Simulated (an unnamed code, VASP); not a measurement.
GaN in VASP and in the unnamed code

Contents of POSCAR:

```
GaN
1.0
    3.1799996605      0.0000000000      0.0000000000
   -1.5899998303      2.7539604900      0.0000000000
    0.0000000000      0.0000000000      5.2951500000
Ga N
2 2
Direct
    0.3333333333      0.6666666667      0.0000000000
    0.6666666667      0.3333333333      0.5000000000
    0.3333333333      0.6666666667      0.3750000000
    0.6666666667      0.3333333333      0.8750000000
```

INCAR.step1

```
PREC = Accurate ; ENCUT = 520
ISMEAR = 0 ; SIGMA = 0.05
LREAL = False ; LASPH = True
NELM = 60 ; NBANDS = 26
GGA = PE ; ALGO = Normal
EDIFF = 1E-4 ; LWAVE = True
LCHARG = False
```

Contents of INCAR.step2:

```
PREC = Accurate ; ENCUT = 520
EDIFF = 1E-6 ; ISMEAR = 0
SIGMA = 0.05 ; LREAL = False
LASPH = True ; NELM = 60
ALGO = Normal ; ISIF = 2
LWAVE = False ; LCHARG = False
METAGGA = R2SCAN ; LMIXTAU = True
NBANDS = 26 ; ISTART = 1
```

KPOINTS

```
Automatic mesh
0
Gamma
  12 12 6
```

Input for the unnamed code:

```yaml
crystal:
  lattice:
    - [3.1799996605, 0.0, 0.0]
    - [-1.5899998303, 2.75396049, 0.0]
    - [0.0, 0.0, 5.29515]
  atoms:
    - { symbol: Ga, position: [0.3333333333, 0.6666666667, 0.0] }
    - { symbol: Ga, position: [0.6666666667, 0.3333333333, 0.5] }
    - { symbol: "N", position: [0.3333333333, 0.6666666667, 0.375] }
    - { symbol: "N", position: [0.6666666667, 0.3333333333, 0.875] }
basis:
  ecutwfc: 500
kpoints:
  mp_grid: { grid: [12, 12, 6] }
hamiltonian:
  xc: r2scan
scf:
  occupations: { method: gaussian, width: 0.05 }
output:
  forces: true
  stress: true
  eigenvalues: true
```

Change from the starting cell: strain +0.000 along x and y, +0.025 along z, atoms carried along.

Alike in both runs: task single point; functional r2SCAN; k mesh 12 × 12 × 6; occupations gaussian, width 0.05 eV; no spin polarisation.

|  | VASP | unnamed code |
| --- | --- | --- |
| version | VASP 6.6.1 | unnamed code |
| potentials or method | VASP PAW PBE potentials, release 64 (Ga_d, N) | scalar-relativistic, plane waves, PAW |
| plane-wave cutoff (eV) | 520 | 500 |
| valence electrons in the cell | 36 | 36 |

The unnamed code gave:

```
gap on the k mesh at the Fermi level (eV)                     : 2.13
least direct gap on the mesh (eV)                             : 2.13
pressure (GPa)                                                : -3.6
traceless stress, the component that is largest in VASP (GPa) : -4.92
rms of the force components (eV/Å)                            : 0.044
```

**Question.** Which values does VASP return?

**Answer.** gap on the k mesh at the Fermi level (eV): 2.13; least direct gap on the mesh (eV): 2.13; pressure (GPa): -2.5; traceless stress, the component that is largest in VASP (GPa): -5.04; rms of the force components (eV/Å): 0.051.

VASP's potentials were made for PBE, not for r2SCAN. Atom by atom the forces differ by 0.008 eV/Å (rms over components).

Time and hardware:

|  | VASP | unnamed code |
| --- | --- | --- |
| wall time | not given | 32 s |
| run on | 1 core | 1 thread |
| processor | Intel Xeon 6975P-C (Granite Rapids) | Intel Xeon at 2.5 GHz (Skylake/Cascade Lake) |
| launch command | `mpirun -np 1 vasp_std > vasp.out` | `dft run input.yaml --threads 1 --pin off --max-ram 2560MiB --backend cpu --events-out ev --progress --plain --runs-dir out` |

Each time is that of a single run on a shared host, so it is rough. A run may also have computed things that aren't shown. The unnamed code was a development build.
